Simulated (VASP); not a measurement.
# LaB6 (Pm-3m) in VASP: notebook

LaB6 is run at these levels: PBE; tasks: single point.

Everything below comes from runs of VASP 6.6.1. Logs are shortened: lines on timing, memory, paths and dates and some standing lists are left out, and cuts for length are marked.

### 1 The cell of the first run

The structure is cubic, space group Pm-3m (No. 221). Conventional cell: a = 4.072 Å, b = 4.072 Å, c = 4.072 Å, α = 90.00°, β = 90.00°, γ = 90.00°. La (site symmetry m-3m) has 24 B at 2.99 Å within 3.9 Å. B (site symmetry 4mm) has 5 B at 1.61 to 1.74 Å within 2.1 Å.

### 2 Single point, PBE

INCAR

```
PREC     = Accurate       # precision mode
ENCUT    = 500            # plane-wave cutoff, eV
EDIFF    = 1E-6           # SCF threshold, eV
ISMEAR   = 0              # smearing method
SIGMA    = 0.1            # smearing width, eV
LREAL    = F              # projectors in reciprocal space
LASPH    = T              # aspherical terms in the spheres
NELM     = 200            # most SCF steps
ALGO     = Normal         # electronic algorithm
ISIF     = 2              # what is computed and relaxed
LWAVE    = F              # write WAVECAR
LCHARG   = F              # write CHGCAR
GGA      = PE             # functional
NBANDS   = 24             # bands
GGA_COMPAT= F            
LMAXMIX  = 6              # l up to which the mixer works
```

KPOINTS

```
regular mesh
0
Gamma
  7 7 7
```

POSCAR

```
LaB6
1.0
    4.0721394539      0.0000000000      0.0000000000
    0.0000000000      4.0721394539      0.0000000000
    0.0000000000      0.0000000000      4.0721394539
La B
1 6
Direct
    0.0000000000      0.0000000000      0.0000000000
    0.1975000000      0.5000000000      0.5000000000
    0.5000000000      0.1975000000      0.5000000000
    0.8025000000      0.5000000000      0.5000000000
    0.5000000000      0.8025000000      0.5000000000
    0.5000000000      0.5000000000      0.1975000000
    0.5000000000      0.5000000000      0.8025000000
```

Potentials or basis: VASP PAW PBE potentials, release 64 (La, B).

On the command line:

```console
cat potpaw_PBE.64/La/POTCAR potpaw_PBE.64/B/POTCAR > POTCAR
mpirun -np 1 vasp_std > vasp.out
```

OUTCAR:

```text
PREC = Accurate
   ENCUT = 500
   EDIFF = 1E-6
   ISMEAR = 0
   LREAL = F
   LASPH = T
   NELM = 200
   ISIF = 2
   GGA = PE

 ion  position               nearest neighbor table
   1  0.000  0.000  0.000-
   2  0.197  0.500  0.500-   4 1.61   3 1.74   5 1.74   6 1.74   7 1.74
   3  0.500  0.197  0.500-   5 1.61   4 1.74   2 1.74   6 1.74   7 1.74
   4  0.803  0.500  0.500-   2 1.61   3 1.74   5 1.74   6 1.74   7 1.74
   5  0.500  0.803  0.500-   3 1.61   2 1.74   4 1.74   6 1.74   7 1.74
   6  0.500  0.500  0.197-   7 1.61   3 1.74   4 1.74   5 1.74   2 1.74
   7  0.500  0.500  0.803-   6 1.61   3 1.74   4 1.74   5 1.74   2 1.74

  LATTYP: Found a simple cubic cell.
 ALAT       =     4.0721394539

  Lattice vectors:

 A1 = (   4.0721394539,   0.0000000000,   0.0000000000)
 A2 = (   0.0000000000,   4.0721394539,   0.0000000000)
 A3 = (   0.0000000000,   0.0000000000,   4.0721394539)

Analysis of symmetry for initial positions (statically):
=====================================================================
 Subroutine PRICEL returns:
 Original cell was already a primitive cell.

 Routine SETGRP: Setting up the symmetry group for a
 simple cubic supercell.

 Subroutine GETGRP returns: Found 48 space group operations
 (whereof 48 operations were pure point group operations)
 out of a pool of 48 trial point group operations.

The static configuration has the point symmetry O_h .

Analysis of symmetry for dynamics (positions and initial velocities):
=====================================================================
 Subroutine PRICEL returns:
 Original cell was already a primitive cell.

 Routine SETGRP: Setting up the symmetry group for a
 simple cubic supercell.

 Subroutine GETGRP returns: Found 48 space group operations
 (whereof 48 operations were pure point group operations)
 out of a pool of 48 trial point group operations.

The dynamic configuration has the point symmetry O_h .

 Subroutine INISYM returns: Found 48 space group operations
 (whereof 48 operations are pure point group operations),
 and found     1 'primitive' translations

----------------------------------------------------------------------------------------

                                     Primitive cell

  volume of cell :      67.5255

  direct lattice vectors                    reciprocal lattice vectors
     4.072139454  0.000000000  0.000000000     0.245571158  0.000000000  0.000000000
[... 95 lines left out ...]
   IBRION =     -1    ionic relax: 0-MD 1-quasi-New 2-CG
   NFREE  =      0    steps in history (QN), initial steepest desc. (CG)
   ISIF   =      2    stress and relaxation
   ISYM   =      2    0-nonsym 1-usesym 2-fastsym
   POTIM  = 0.5000    time-step for ionic-motion
   TEBEG  =    0.0;   TEEND  =   0.0 temperature during run
   PSTRESS=    0.0 pullay stress
   NELECT =      29.0000    total number of electrons
   NUPDOWN=      -1.0000    fix difference up-down
   EMIN   =  10.00;   EMAX   =-10.00  energy-range for DOS
   EFERMI =   0.00;   METHOD = LEGACY
   ISMEAR =     0;   SIGMA  =   0.10  broadening in eV -4-tet -1-fermi 0-gaus
   EFERMI_NEDOS =   21; number of points for ismear=-14 and -15
   IALGO  =     38    algorithm
   IMIX   =      4    mixing-type and parameters
     AMIX     =   0.40;   BMIX     =  1.00
     AMIX_MAG =   1.60;   BMIX_MAG =  1.00
  volume/ion in A,a.u.               =       9.65        65.10
  Fermi-wavevector in a.u.,A,eV,Ry     =   1.235146  2.334087 20.756842  1.525585
  Thomas-Fermi vector in A             =   2.369807
   LORBIT       =      0    0 simple, 1 ext, 2 COOP (PROOUT), +10 PAW based schemes
   GGA     = PE    functional components
   LHFCALC =     F    Hartree Fock is set to
   AEXX    =    0.0000 exact exchange contribution
   IVDW    =     0    specifies the selected vdW correction
   LEPSILON=     F    determine dielectric tensor
   LRPA    =     F    only Hartree local field effects (RPA)
 non-spin polarized calculation
 Gauss-broadening in eV      SIGMA  =   0.10
  energy-cutoff  :      500.00
  volume of cell :       67.53
 maximum number of plane-waves:      1743
 NGX is ok and might be reduce to    30

 number of electron      29.0000001 magnetization

 Free energy of the ion-electron system (eV)
  ---------------------------------------------------
  ext. energy  EPLUGINS =         0.00000000
  ---------------------------------------------------
  free energy    TOTEN  =       -48.87364609 eV

  energy without entropy =      -48.86323014  energy(sigma->0) =      -48.86843812

 E-fermi :   9.1457     XC(G=0): -11.5267

 val. band max:        9.1441590407   @ k =   0.2857   0.2857   0.0000
 cond. band min:       9.1809380792   @ k =   0.4286   0.2857   0.1429
 fundamental gap:      0.0367790385
 Fermi energy:         9.1456617859

 k-point     1 :       0.0000    0.0000    0.0000
  band No.  band energies     occupation
      1     -23.7108      2.00000
      2      -7.4906      2.00000
      3      -7.4906      2.00000
      4      -7.4906      2.00000
      5      -6.6714      2.00000
      6       1.0049      2.00000
[... 529 lines left out ...]
     23      13.4929      0.00000
     24      13.7332      0.00000

------------------------ aborting loop because EDIFF is reached ----------------------------------------

  FORCE on cell =-STRESS in cart. coord.  units (eV):
  Direction    XX          YY          ZZ          XY          YZ          ZX
  --------------------------------------------------------------------------------------
  -------------------------------------------------------------------------------------
  Total        4.8293602      4.8293602      4.8293602     -0.0000000      0.0000000      0.0000000
  in kB      114.5861840    114.5861840    114.5861840     -0.0000000      0.0000000      0.0000000
  external PRESSURE =     114.5861840 kB  Pullay stress =       0.0000000 kB

 VOLUME and BASIS-vectors are now :
 -----------------------------------------------------------------------------
  energy-cutoff  :      500.00
  volume of cell :       67.53
      direct lattice vectors                 reciprocal lattice vectors
     4.072139454  0.000000000  0.000000000     0.245571158  0.000000000  0.000000000
     0.000000000  4.072139454  0.000000000     0.000000000  0.245571158  0.000000000
     0.000000000  0.000000000  4.072139454     0.000000000  0.000000000  0.245571158

 POSITION                                       TOTAL-FORCE (eV/Angst)
 -----------------------------------------------------------------------------------
      0.00000      0.00000      0.00000        -0.000000      0.000000      0.000000
      0.80425      2.03607      2.03607         0.427983     -0.000000      0.000000
      2.03607      0.80425      2.03607        -0.000000      0.427983      0.000000
      3.26789      2.03607      2.03607        -0.427983      0.000000      0.000000
      2.03607      3.26789      2.03607        -0.000000     -0.427983      0.000000
      2.03607      2.03607      0.80425        -0.000000     -0.000000      0.427983
      2.03607      2.03607      3.26789        -0.000000      0.000000     -0.427983
 -----------------------------------------------------------------------------------
    total drift:                               -0.000000      0.000000     -0.000000

  FREE ENERGIE OF THE ION-ELECTRON SYSTEM (eV)
  ---------------------------------------------------
  free  energy   TOTEN  =       -48.8736460938 eV

  energy  without entropy=      -48.8632301425  energy(sigma->0) =      -48.86843812
```

Wall time 39 s (1 thread of Intel Xeon (Emerald Rapids), shared host); peak memory 0.19 GiB.

What came out:

* Free energy: -48.8736 eV
* Pressure: 11.5 GPa
* Largest force: 0.428 eV/Å
* Band gap on the k mesh: zero (an odd number of electrons rules out a gap without spin polarisation)

Forces in eV/Å, atoms in the order of the input:
```
La   0.000  0.000  0.000
B    0.428  0.000  0.000
B    0.000  0.428  0.000
B   -0.428  0.000  0.000
B    0.000 -0.428  0.000
B    0.000  0.000  0.428
B    0.000  0.000 -0.428
```

Caveat: the cell stands under pressure; spin-orbit coupling is left out, which moves the levels of the heavy elements; an odd number of electrons without spin polarisation forces a metal; a magnetic or distorted state may lie lower.

### 3 Single point, PBE

This run uses another cell than the first one, of 10.26 Å³/atom.

INCAR

```
SYSTEM = LaB6
PREC     = Accurate       ! precision mode
ENCUT    = 500            ! plane-wave cutoff, eV
EDIFF    = 1E-6           ! SCF threshold, eV
ISMEAR   = 0              ! smearing method
SIGMA    = 0.1            ! smearing width, eV
LREAL    = .False.        ! projectors in reciprocal space
LASPH    = .True.         ! aspherical terms in the spheres
NELM     = 200            ! most SCF steps
ALGO     = Normal         ! electronic algorithm
ISIF     = 2              ! what is computed and relaxed
LWAVE    = .False.        ! write WAVECAR
LCHARG   = .True.         ! write CHGCAR
GGA      = PE             ! functional
LELF     = .True.         ! ELF
LVHAR    = .True.       
NBANDS   = 24             ! bands
GGA_COMPAT= .False.      
LMAXMIX  = 6              ! l up to which the mixer works
```

KPOINTS

```
Automatic mesh
0
Gamma
  7 7 7
  0 0 0
```

POSCAR, as its differences from that of step 2:

```diff
@@ -2,5 +2,5 @@
 1.0
-    4.0721394539      0.0000000000      0.0000000000
-    0.0000000000      4.0721394539      0.0000000000
-    0.0000000000      0.0000000000      4.0721394539
+    4.1570000000      0.0000000000      0.0000000000
+    0.0000000000      4.1570000000      0.0000000000
+    0.0000000000      0.0000000000      4.1570000000
 La B
```

Potentials or basis: VASP PAW PBE potentials, release 64 (La, B).

On the command line:

```console
cat potpaw_PBE.64/La/POTCAR potpaw_PBE.64/B/POTCAR > POTCAR
mpirun -np 1 vasp_std > vasp.out
```

OUTCAR:

```text
SYSTEM = LaB6
   PREC = Accurate
   ENCUT = 500
   EDIFF = 1E-6
   ISMEAR = 0
   LREAL = .False.
   LASPH = .True.
   NELM = 200
   ISIF = 2
   GGA = PE

 ion  position               nearest neighbor table
   1  0.000  0.000  0.000-
   2  0.197  0.500  0.500-   4 1.64   3 1.78   5 1.78   6 1.78   7 1.78
   3  0.500  0.197  0.500-   5 1.64   4 1.78   2 1.78   6 1.78   7 1.78
   4  0.803  0.500  0.500-   2 1.64   3 1.78   5 1.78   6 1.78   7 1.78
   5  0.500  0.803  0.500-   3 1.64   2 1.78   4 1.78   6 1.78   7 1.78
   6  0.500  0.500  0.197-   7 1.64   3 1.78   4 1.78   5 1.78   2 1.78
   7  0.500  0.500  0.803-   6 1.64   3 1.78   4 1.78   5 1.78   2 1.78

[... 741 lines left out ...]
  Total       -0.2852291     -0.2852291     -0.2852291      0.0000000      0.0000000     -0.0000000
  in kB       -6.3615701     -6.3615701     -6.3615701      0.0000000      0.0000000     -0.0000000
  external PRESSURE =      -6.3615701 kB  Pullay stress =       0.0000000 kB

 VOLUME and BASIS-vectors are now :
 -----------------------------------------------------------------------------
  energy-cutoff  :      500.00
  volume of cell :       71.84
      direct lattice vectors                 reciprocal lattice vectors
     4.157000000  0.000000000  0.000000000     0.240558095  0.000000000  0.000000000
     0.000000000  4.157000000  0.000000000     0.000000000  0.240558095  0.000000000
     0.000000000  0.000000000  4.157000000     0.000000000  0.000000000  0.240558095

 POSITION                                       TOTAL-FORCE (eV/Angst)
 -----------------------------------------------------------------------------------
      0.00000      0.00000      0.00000         0.000000      0.000000      0.000000
      0.82101      2.07850      2.07850         0.575029      0.000000     -0.000000
      2.07850      0.82101      2.07850        -0.000000      0.575029     -0.000000
      3.33599      2.07850      2.07850        -0.575029     -0.000000     -0.000000
      2.07850      3.33599      2.07850         0.000000     -0.575029     -0.000000
      2.07850      2.07850      0.82101        -0.000000     -0.000000      0.575029
      2.07850      2.07850      3.33599         0.000000      0.000000     -0.575029
 -----------------------------------------------------------------------------------
    total drift:                                0.000000      0.000000     -0.000000

  FREE ENERGIE OF THE ION-ELECTRON SYSTEM (eV)
  ---------------------------------------------------
  free  energy   TOTEN  =       -49.0136327499 eV

  energy  without entropy=      -49.0028186677  energy(sigma->0) =      -49.00822571
```

OSZICAR:

```text
N       E                     dE             d eps       ncg     rms          rms(c)
DAV:   1     0.183591653172E+03    0.18359E+03   -0.10940E+04  1096   0.147E+03
DAV:   2    -0.243209641804E+02   -0.20791E+03   -0.17590E+03  1096   0.259E+02
DAV:   3    -0.521607267961E+02   -0.27840E+02   -0.26162E+02  1448   0.106E+02
DAV:   4    -0.533058844878E+02   -0.11452E+01   -0.11401E+01  1616   0.199E+01
DAV:   5    -0.533417235619E+02   -0.35839E-01   -0.35809E-01  1416   0.282E+00    0.903E+00
DAV:   6    -0.493443301740E+02    0.39974E+01   -0.87594E+00  1576   0.153E+01    0.460E+00
DAV:   7    -0.490429464569E+02    0.30138E+00   -0.38150E+00  1480   0.887E+00    0.196E+00
DAV:   8    -0.491811619820E+02   -0.13822E+00   -0.16322E+00  1712   0.124E+01    0.147E+00
DAV:   9    -0.490413173349E+02    0.13984E+00   -0.25538E-01  1664   0.388E+00    0.773E-01
DAV:  10    -0.490182467166E+02    0.23071E-01   -0.30350E-01  1752   0.419E+00    0.316E-01
DAV:  11    -0.490141246448E+02    0.41221E-02   -0.25136E-02  1600   0.149E+00    0.124E-01
DAV:  12    -0.490141933937E+02   -0.68749E-04   -0.86286E-04  1512   0.210E-01    0.999E-02
DAV:  13    -0.490136234839E+02    0.56991E-03   -0.26168E-03  1744   0.450E-01    0.759E-03
DAV:  14    -0.490136353739E+02   -0.11890E-04   -0.12708E-04  1144   0.681E-02    0.745E-03
DAV:  15    -0.490136330452E+02    0.23286E-05   -0.93886E-06  1680   0.297E-02    0.283E-03
DAV:  16    -0.490136327499E+02    0.29536E-06   -0.64804E-06  1552   0.207E-02
   1 F= -.49013633E+02 E0= -.49008226E+02  d E =-.108141E-01
```

Run time: 52 s. Hardware: 1 thread of Intel Xeon 8481C, shared host; peak memory 0.19 GiB.

Results:

```yaml
Free_energy: -49.0136 eV
Pressure: -0.6 GPa
Largest_force: 0.575 eV/Å
Band_gap_on_the_k_mesh: zero (an odd number of electrons rules out a gap without spin polarisation)
```

Forces in eV/Å, atoms in the order of the input:
```
La   0.000  0.000  0.000
B    0.575  0.000  0.000
B    0.000  0.575  0.000
B   -0.575  0.000  0.000
B    0.000 -0.575  0.000
B    0.000  0.000  0.575
B    0.000  0.000 -0.575
```

Caveat: spin-orbit coupling is left out, which moves the levels of the heavy elements; an odd number of electrons without spin polarisation forces a metal; a magnetic or distorted state may lie lower.

[end of part 1 of 2]

The gap in the log of VASP goes by the Fermi energy; the results here count the filled bands.